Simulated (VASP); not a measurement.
# TePbS4 (Cmmm) in VASP: notebook

TePbS4 is run at these levels: PBE; tasks: relaxation of cell and atoms, single point.

Everything below comes from runs of VASP 6.6.1. Logs are shortened: lines on timing, memory, paths and dates and some standing lists are left out, and cuts for length are marked.

## (1) The cell of the first run

The structure is orthorhombic, space group Cmmm (No. 65). The conventional cell has a = 8.905 Å, b = 8.992 Å, c = 4.227 Å, α = 90.00°, β = 90.00°, γ = 90.00°. Te (site symmetry mmm) has 6 S at 2.70 to 2.74 Å within 3.6 Å. Within 3.6 Å of Pb (site symmetry mmm) lie 6 S at 2.75 Å. Within 3.6 Å of S (site symmetry m2m) lie 2 Te at 2.74 Å and 1 Pb at 2.75 Å and 1 S at 3.49 Å. Within 3.6 Å of S (site symmetry 2mm) lie 1 Te at 2.70 Å and 2 Pb at 2.75 Å and 1 S at 3.51 Å.

The cell was generated, and may not be a known phase.

## (2) Relaxation of cell and atoms, PBE

INCAR reads:

```
PREC = Accurate
ENCUT = 500
EDIFF = 1E-7
ISMEAR = 0
SIGMA = 0.15
LREAL = F
LASPH = T
NELM = 120
ALGO = Normal
ISIF = 3
LWAVE = F
LCHARG = F
GGA = PE
IBRION = 2
NSW = 36
EDIFFG = -0.08
GGA_COMPAT = F
NELMIN = 4
```

KPOINTS reads:

```
Automatic mesh
0
Gamma
  2 2 3
```

POSCAR reads:

```
TePbS4
1.0
    4.4523362900     -4.4961811700      0.0000000000
    4.4523362900      4.4961811700      0.0000000000
    0.0000000000      0.0000000000      4.2265192100
Te Pb S
1 1 4
Direct
    0.0000000000      0.0000000000      0.0000000000
    0.5000000000      0.5000000000      0.5000000000
    0.1939020100      0.8060979900      0.5000000000
    0.8060979900      0.1939020100      0.5000000000
    0.3031710100      0.3031710100      0.0000000000
    0.6968289900      0.6968289900      0.0000000000
```

Potentials or basis: VASP PAW PBE potentials, release 64 (Te, Pb_d, S).

The run is started by

```bash
$ cat potpaw_PBE.64/Te/POTCAR potpaw_PBE.64/Pb_d/POTCAR potpaw_PBE.64/S/POTCAR > POTCAR
$ mpirun -np 1 vasp_std > vasp.out
```

OUTCAR:

```text
PREC = Accurate
   ENCUT = 500
   EDIFF = 1E-7
   ISMEAR = 0
   LREAL = F
   LASPH = T
   NELM = 120
   ISIF = 3
   GGA = PE
   IBRION = 2
   NSW = 36
   EDIFFG = -0.08
   NELMIN = 4

 ion  position               nearest neighbor table
   1  0.000  0.000  0.000-   5 2.70   6 2.70   3 2.74   4 2.74   3 2.74   4 2.74
   2  0.500  0.500  0.500-   5 2.75   6 2.75   5 2.75   6 2.75   3 2.75   4 2.75
   3  0.194  0.806  0.500-   1 2.74   1 2.74   2 2.75
   4  0.806  0.194  0.500-   1 2.74   1 2.74   2 2.75
   5  0.303  0.303  0.000-   1 2.70   2 2.75   2 2.75
   6  0.697  0.697  0.000-   1 2.70   2 2.75   2 2.75

  LATTYP: Found a base centered orthorhombic cell.
 ALAT       =     8.9046725800
 B/A-ratio  =     1.0098476119
 C/A-ratio  =     0.4746406083

  Lattice vectors:

 A1 = (   4.4523362900,  -4.4961811700,   0.0000000000)
 A2 = (   4.4523362900,   4.4961811700,   0.0000000000)
 A3 = (   0.0000000000,   0.0000000000,   4.2265192100)

Analysis of symmetry for initial positions (statically):
=====================================================================
 Subroutine PRICEL returns:
 Original cell was already a primitive cell.

 Routine SETGRP: Setting up the symmetry group for a
 base centered orthorhombic supercell.

 Subroutine GETGRP returns: Found  8 space group operations
 (whereof  8 operations were pure point group operations)
 out of a pool of  8 trial point group operations.

The static configuration has the point symmetry D_2h.

Analysis of symmetry for dynamics (positions and initial velocities):
=====================================================================
 Subroutine PRICEL returns:
 Original cell was already a primitive cell.

 Routine SETGRP: Setting up the symmetry group for a
 base centered orthorhombic supercell.

 Subroutine GETGRP returns: Found  8 space group operations
 (whereof  8 operations were pure point group operations)
 out of a pool of  8 trial point group operations.

The dynamic configuration has the point symmetry D_2h.

 Subroutine INISYM returns: Found  8 space group operations
 (whereof  8 operations are pure point group operations),
 and found     1 'primitive' translations

----------------------------------------------------------------------------------------

                                     Primitive cell

  volume of cell :     169.2172

  direct lattice vectors                    reciprocal lattice vectors
     4.452336290 -4.496181170  0.000000000     0.112300592 -0.111205483  0.000000000
     4.452336290  4.496181170  0.000000000     0.112300592  0.111205483  0.000000000
     0.000000000  0.000000000  4.226519210     0.000000000  0.000000000  0.236601314

  length of vectors
     6.327633330  6.327633330  4.226519210     0.158044558  0.158044558  0.236601314

  position of ions in fractional coordinates (direct lattice)
     0.000000000  0.000000000  0.000000000
     0.500000000  0.500000000  0.500000000
     0.193902010  0.806097990  0.500000000
     0.806097990  0.193902010  0.500000000
     0.303171010  0.303171010  0.000000000
     0.696828990  0.696828990  0.000000000

  ion indices of the primitive-cell ions
   primitive index   ion index
                 1           1
                 2           2
                 3           3
                 4           4
                 5           5
                 6           6

----------------------------------------------------------------------------------------

 KPOINTS: Automatic mesh

Automatic generation of k-mesh.
 Grid dimensions read from file:
 generate k-points for:    2    2    3

 Generating k-lattice:

  Cartesian coordinates                     Fractional coordinates (reciprocal lattice)
     0.056150296 -0.055602742  0.000000000     0.500000000 -0.000000000  0.000000000
     0.056150296  0.055602742  0.000000000    -0.000000000  0.500000000  0.000000000
     0.000000000  0.000000000  0.078867105     0.000000000  0.000000000  0.333333333

  Length of vectors
     0.079022279  0.079022279  0.078867105

  Shift w.r.t. Gamma in fractional coordinates (k-lattice)
     0.000000000  0.000000000  0.000000000

 Subroutine IBZKPT returns following result:
 ===========================================

 Found      6 irreducible k-points:

 Following reciprocal coordinates:
            Coordinates               Weight
  0.000000  0.000000  0.000000      1.000000
  0.500000  0.000000  0.000000      2.000000
  0.500000  0.500000  0.000000      1.000000
  0.000000  0.000000  0.333333      2.000000
  0.500000  0.000000  0.333333      4.000000
  0.500000  0.500000  0.333333      2.000000
   k-points           NKPTS =      6   k-points in BZ     NKDIM =      6   number of bands    NBANDS=     26
   number of dos      NEDOS =    301   number of ions     NIONS =      6
   total plane-waves  NPLWV =  73728
   dimension x,y,z NGX =    48 NGY =   48 NGZ =   32
   dimension x,y,z NGXF=    96 NGYF=   96 NGZF=   64
   ions per type =               1   1   4
   NGX,Y,Z   is equivalent  to a cutoff of  12.61, 12.61, 12.59 a.u.
   NGXF,Y,Z  is equivalent  to a cutoff of  25.22, 25.22, 25.17 a.u.
 SYSTEM =  unknown system
   PREC   = accura    normal or accurate (medium, high low for compatibility)
   ISTART =      0    job   : 0-new  1-cont  2-samecut
   ICHARG =      2    charge: 1-file 2-atom 10-const
   ISPIN  =      1    spin polarized calculation?
   LNONCOLLINEAR =      F non collinear calculations
   LSORBIT =      F    spin-orbit coupling
   LASPH  =      T    aspherical Exc in radial PAW
   ENCUT  =  500.0 eV  36.75 Ry    6.06 a.u.  11.54 11.54  7.71*2*pi/ulx,y,z
   NELM   =    120;   NELMIN=  4; NELMDL= -5     # of ELM steps
   EDIFF  = 0.1E-06   stopping-criterion for ELM
   LREAL  =      F    real-space projection
   EDIFFG = -.8E-01   stopping-criterion for IOM
   NSW    =     36    number of steps for IOM
   IBRION =      2    ionic relax: 0-MD 1-quasi-New 2-CG
   NFREE  =      1    steps in history (QN), initial steepest desc. (CG)
   ISIF   =      3    stress and relaxation
   ISYM   =      2    0-nonsym 1-usesym 2-fastsym
   POTIM  = 0.5000    time-step for ionic-motion
   TEBEG  =    0.0;   TEEND  =   0.0 temperature during run
   PSTRESS=    0.0 pullay stress
   NELECT =      44.0000    total number of electrons
   NUPDOWN=      -1.0000    fix difference up-down
   EMIN   =  10.00;   EMAX   =-10.00  energy-range for DOS
   EFERMI =   0.00;   METHOD = LEGACY
   ISMEAR =     0;   SIGMA  =   0.15  broadening in eV -4-tet -1-fermi 0-gaus
   EFERMI_NEDOS =   21; number of points for ismear=-14 and -15
   IALGO  =     38    algorithm
   IMIX   =      4    mixing-type and parameters
     AMIX     =   0.40;   BMIX     =  1.00
     AMIX_MAG =   1.60;   BMIX_MAG =  1.00
  volume/ion in A,a.u.               =      28.20       190.32
  Fermi-wavevector in a.u.,A,eV,Ry     =   1.044907  1.974587 14.855250  1.091830
  Thomas-Fermi vector in A             =   2.179680
   LORBIT       =      0    0 simple, 1 ext, 2 COOP (PROOUT), +10 PAW based schemes
   GGA     = PE    functional components
   LHFCALC =     F    Hartree Fock is set to
   AEXX    =    0.0000 exact exchange contribution
   IVDW    =     0    specifies the selected vdW correction
   LEPSILON=     F    determine dielectric tensor
   LRPA    =     F    only Hartree local field effects (RPA)
 conjugate gradient relaxation of ions
 non-spin polarized calculation
 Gauss-broadening in eV      SIGMA  =   0.15
  energy-cutoff  :      500.00
  volume of cell :      169.22
 maximum number of plane-waves:      4312
 NGX is ok and might be reduce to    48
   NGX = 23   NGY = 23   NGZ = 15

--------------------------------------- Ionic step        1  -------------------------------------------

 number of electron      44.0000002 magnetization

 Free energy of the ion-electron system (eV)
  ---------------------------------------------------
  ext. energy  EPLUGINS =         0.00000000
  ---------------------------------------------------
  free energy    TOTEN  =       -21.74943505 eV

  energy without entropy =      -21.70889824  energy(sigma->0) =      -21.72916664

------------------------ aborting loop because EDIFF is reached ----------------------------------------

  FORCE on cell =-STRESS in cart. coord.  units (eV):
  Direction    XX          YY          ZZ          XY          YZ          ZX
  --------------------------------------------------------------------------------------
  -------------------------------------------------------------------------------------
  Total       -3.0981387     -1.6133128     -3.3758676      0.0000000      0.0000000      0.0000000
  in kB      -29.3336991    -15.2751172    -31.9632833      0.0000000      0.0000000      0.0000000
  external PRESSURE =     -25.5240332 kB  Pullay stress =       0.0000000 kB
[... 145 lines left out ...]
  energy  without entropy=      -21.8360948763  energy(sigma->0) =      -21.85851571

--------------------------------------- Ionic step        5  -------------------------------------------

 number of electron      43.9999993 magnetization

 Free energy of the ion-electron system (eV)
  ---------------------------------------------------
  ext. energy  EPLUGINS =         0.00000000
  ---------------------------------------------------
  free energy    TOTEN  =       -21.89481735 eV

  energy without entropy =      -21.84928284  energy(sigma->0) =      -21.87205010

 E-fermi :   3.6500     XC(G=0):  -8.9016

 val. band max:        3.3629891672   @ k =   0.5000   0.5000   0.0000
 cond. band min:       3.6682492758   @ k =   0.0000   0.0000   0.0000
 fundamental gap:      0.3052601087
 Fermi energy:         3.6499526710

 k-point     1 :       0.0000    0.0000    0.0000
  band No.  band energies     occupation
      1     -13.0112      2.00000
      2     -12.9051      2.00000
      3     -12.8460      2.00000
      4     -12.8274      2.00000
      5     -12.8219      2.00000
      6     -10.8659      2.00000
[... 196 lines left out ...]
  FREE ENERGIE OF THE ION-ELECTRON SYSTEM (eV)
  ---------------------------------------------------
  free  energy   TOTEN  =       -21.8948173539 eV

  energy  without entropy=      -21.8492828449  energy(sigma->0) =      -21.87205010

 reached required accuracy - stopping structural energy minimisation
```

Run time: 3.6 min. Hardware: 1 thread of Intel Xeon (Emerald Rapids), shared host; peak memory 0.27 GiB.

What came out:

* Free energy: -21.8948 eV
* Relaxed volume: 26.95 Å³/atom
* Relaxed cell: a = 6.242 Å, b = 6.242 Å, c = 4.153 Å, α = 90.00°, β = 90.00°, γ = 92.23°
* Space group after relaxing (to 0.1 Å): Cmmm (No. 65)
* Energy gained by relaxing: 24.2 meV/atom
* Ionic steps: 5
* Pressure after relaxing: 0.1 GPa
* Largest force after relaxing: 0.019 eV/Å
* Band gap on the k mesh: zero (bands 22 and 23 overlap by 0.47 eV)

Forces in eV/Å, atoms in the order of the input:
```
Te   0.000  0.000  0.000
Pb   0.000  0.000  0.000
S    0.000  0.015  0.000
S    0.000 -0.015  0.000
S    0.019  0.000  0.000
S   -0.019  0.000  0.000
```

Stress tensor (GPa, compression positive):
```
 0.14  0.00  0.00
 0.00 -0.35  0.00
 0.00  0.00  0.37
```

The path:
```
step  energy change (eV)  largest force (eV/Å)  pressure (GPa)  volume (Å³)
   1              0.0000                0.6677           -2.55       169.22
   2             -0.1095                0.2968            0.92       158.44
   3             -0.1114                0.3427            0.48       159.58
   4             -0.1315                0.2223            0.30       160.29
   5             -0.1454                0.0192            0.06       161.67
```

Final structure:
```
CELL_PARAMETERS angstrom
4.32698 -4.49862 0.00000
4.32698 4.49862 0.00000
0.00000 0.00000 4.15278
ATOMIC_POSITIONS crystal
Te 0.00000 0.00000 0.00000
Pb 0.50000 0.50000 0.50000
S 0.18421 0.81579 0.50000
S 0.81579 0.18421 0.50000
S 0.29724 0.29724 0.00000
S 0.70276 0.70276 0.00000
```

Levels at points of the mesh, in eV from the Fermi level:
| k point | band 19 | band 20 | band 21 | band 22 | band 23 | band 24 | band 25 | band 26 |
| --- | --- | --- | --- | --- | --- | --- | --- | --- |
| (0.00, 0.00, 0.00) | -1.13 | -0.57 | -0.56 | 0.02 | 0.11 | 0.11 | 2.15 | 2.66 |
| (0.50, 0.00, 0.00) | -0.93 | -0.84 | -0.83 | -0.44 | -0.36 | 1.18 | 2.64 | 3.00 |
| (0.50, 0.50, 0.00) | -1.22 | -1.19 | -1.18 | -0.56 | -0.29 | 1.27 | 2.81 | 3.62 |

Caveat: the k points lie up to 0.50 Å⁻¹ apart in the final cell; semilocal functionals underestimate gaps, and a narrow one can read as zero; spin-orbit coupling is left out, which moves the levels of the heavy elements.

## (3) Single point, PBE

This run uses another cell than the first one, of 21.18 Å³/atom.

INCAR reads:

```
SYSTEM = TePbS4
  PREC = Accurate
  ENCUT = 500
  EDIFF = 1E-6
  ISMEAR = 0
  SIGMA = 0.15
  LREAL = .FALSE.
  LASPH = .TRUE.
  NELM = 120
  ALGO = Normal
  ISIF = 2
  LWAVE = .FALSE.
  LCHARG = .TRUE.
  GGA = PE
  LELF = .TRUE.
  LVHAR = .TRUE.
  NBANDS = 31
  GGA_COMPAT = .FALSE.
```

KPOINTS reads:

```
Automatic mesh
0
G
  2 2 3
  0 0 0
```

POSCAR reads:

```
TePbS4
1.0
    2.6873365986     -5.0738166728      0.0000000000
    2.6873365986      5.0738166728      0.0000000000
    0.0000000000      0.0000000000      4.6608235989
Te Pb S
1 1 4
Direct
    0.5000000000      0.5000000000      0.5000000000
    0.0000000000      0.0000000000      0.0000000000
    0.6600684499      0.3399315501      0.0000000000
    0.3399315501      0.6600684499      0.0000000000
    0.5000000000      0.0000000000      0.5000000000
    0.0000000000      0.5000000000      0.5000000000
```

Potentials or basis: VASP PAW PBE potentials, release 64 (Te, Pb_d, S).

The run is started by

```bash
$ cat potpaw_PBE.64/Te/POTCAR potpaw_PBE.64/Pb_d/POTCAR potpaw_PBE.64/S/POTCAR > POTCAR
$ mpirun -np 1 vasp_std > vasp.out
```

Run time: 29 s. Hardware: 1 thread of Intel Xeon 8481C, shared host; peak memory 0.25 GiB.

The run converged. Its results:

```
Free energy            : -20.8099 eV
Pressure               : -0.1 GPa
Largest force          : 0.056 eV/Å
Band gap on the k mesh : zero (bands 22 and 23 overlap by 0.90 eV)
```

Forces in eV/Å, atoms in the order of the input:
```
Te   0.000  0.000  0.000
Pb   0.000  0.000  0.000
S    0.000 -0.056  0.000
S    0.000  0.056  0.000
S    0.000  0.000  0.000
S    0.000  0.000  0.000
```

Stress tensor (GPa, compression positive):
```
 0.01  0.00  0.00
 0.00 -0.09  0.00
 0.00  0.00 -0.20
```

Levels at points of the mesh, in eV from the Fermi level:
```csv
k point,band 19,band 20,band 21,band 22,band 23,band 24,band 25,band 26
"(0.00, 0.00, 0.00)",-1.94,-1.84,-1.12,-1.10,1.12,1.72,2.03,2.16
"(0.50, 0.00, 0.00)",-2.10,-1.99,-1.01,-0.36,-0.32,0.20,1.76,2.14
"(0.50, 0.50, 0.00)",-1.89,-1.63,-0.96,0.04,0.34,0.35,1.31,1.34
```

Caveat: the k points lie up to 0.66 Å⁻¹ apart, too coarse for converged energies and pressures of a metal; spin-orbit coupling is left out, which moves the levels of the heavy elements.

The gap in the log of VASP goes by the Fermi energy; the results here count the filled bands.